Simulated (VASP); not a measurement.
Input of a VASP 6.6.1 run:

File INCAR:

```
PREC = Accurate
ENCUT = 500
EDIFF = 1E-6
ISMEAR = -1
SIGMA = 0.1
LREAL = F
LASPH = T
NELM = 120
ALGO = Normal
ISIF = 2
LWAVE = F
LCHARG = F
GGA = PE
NBANDS = 56
GGA_COMPAT = F
```

The input KPOINTS:

```
Automatic mesh
0
Gamma
  3 3 3
```

Contents of POSCAR:

```
Ba2MnWCl6
1.0
    0.0000000000      5.0203140000      5.0203140000
    5.0203140000      0.0000000000      5.0203140000
    5.0203140000      5.0203140000      0.0000000000
Ba Cl Mn W
2 6 1 1
Direct
    0.2500000000      0.2500000000      0.2500000000
    0.7500000000      0.7500000000      0.7500000000
    0.7500000000      0.2500000000      0.2500000000
    0.2500000000      0.7500000000      0.2500000000
    0.2500000000      0.7500000000      0.7500000000
    0.7500000000      0.2500000000      0.7500000000
    0.2500000000      0.2500000000      0.7500000000
    0.7500000000      0.7500000000      0.2500000000
    0.0000000000      0.0000000000      0.0000000000
    0.5000000000      0.5000000000      0.5000000000
```

Potentials or basis: VASP PAW PBE potentials, release 64 (Ba_sv, Cl, Mn_pv, W_sv).

Run with:

```console
$ cat potpaw_PBE.64/Ba_sv/POTCAR potpaw_PBE.64/Cl/POTCAR potpaw_PBE.64/Mn_pv/POTCAR potpaw_PBE.64/W_sv/POTCAR > POTCAR
$ mpirun -np 1 vasp_std > vasp.out
```

Question: Predict the band gap on the k mesh.

Answer: Zero (an odd number of electrons rules out a gap without spin polarisation).

Question: Estimate the pressure.

Answer: -3.5 GPa.

Caveat: the k points lie up to 0.36 Å⁻¹ apart, too coarse for converged energies and pressures of a metal; spin-orbit coupling is left out, which moves the levels of the heavy elements; an odd number of electrons without spin polarisation forces a metal; a magnetic or distorted state may lie lower; the run has no spin polarisation; semilocal functionals often make such compounds metallic where correlation or magnetic order opens a gap, which also shifts bond lengths. With open d or f shells a metallic result of PBE can be an artefact of self-interaction; +U or a hybrid may open a gap.

The PBE single point behind this (10 atoms in its input) took 2.5 min on one MPI rank of Intel Xeon 8481C. The host was shared with other jobs.
